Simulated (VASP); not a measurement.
Write the native input for VASP 6.6.1 that does the following.

```yaml
Task: relaxation of cell and atoms
Functional: PBE
Potentials_or_basis: VASP PAW PBE potentials, release 64 (Mg, H)
Cutoff: 600 eV
k_mesh: 6 × 6 × 4
Occupations: gaussian, width 0.1 eV
Spin: no spin polarisation
Dipole_correction: no
Further_INCAR_settings: ALGO = Normal; EDIFF = 1e-07; IBRION = 2; EDIFFG = -0.04; NSW = 90; ISIF = 3
```

The structure of MgH2 lies in POSCAR:

```
MgH2
1.0
    3.4489208600      0.0000000000      0.0000000000
   -1.7244604300      2.9868530800      0.0000000000
    0.0000000000      0.0000000000      5.3458273400
Mg H
1 2
Direct
    0.0000000000      0.0000000000      0.0000000000
    0.3333333300      0.6666666700      0.2500000000
    0.6666666700      0.3333333300      0.7500000000
```

This cell differs from its parent crystal: atoms taken out.

One way to write it, as run:

INCAR

```
SYSTEM = MgH2
  PREC = Accurate
  ENCUT = 600
  EDIFF = 1E-7
  ISMEAR = 0
  SIGMA = 0.1
  LREAL = .FALSE.
  LASPH = .TRUE.
  NELM = 80
  ALGO = Normal
  ISIF = 3
  LWAVE = .FALSE.
  LCHARG = .FALSE.
  GGA = PE
  IBRION = 2
  NSW = 90
  EDIFFG = -0.04
```

KPOINTS

```
Automatic mesh
0
G
  6 6 4
  0 0 0
```

Potentials or basis: VASP PAW PBE potentials, release 64 (Mg, H).

The run is started by

```bash
$ cat potpaw_PBE.64/Mg/POTCAR potpaw_PBE.64/H/POTCAR > POTCAR
$ mpirun -np 1 vasp_std > vasp.out
```

It gave:

```json
{"Relaxed volume": "11.78 Å³/atom", "Relaxed cell": "a = 3.014 Å, b = 3.014 Å, c = 4.492 Å, α = 90.00°, β = 90.00°, γ = 120.00°", "Space group after relaxing (to 0.1 Å)": "P-3m1 (No. 164)", "Energy gained by relaxing": "396.4 meV/atom", "Ionic steps": "10", "Pressure after relaxing": "0.1 GPa", "Largest force after relaxing": "0.030 eV/Å", "Band gap on the k mesh": "4.27 eV (least direct gap 5.09 eV)"}
```

Caveat: the cell differs from its parent crystal (atoms taken out); the volume moved by over 15 % at a fixed basis, so the end points are rough.

Run time: 110 s on 1 thread of Intel Xeon 8481C (shared host), peak memory 0.19 GiB.
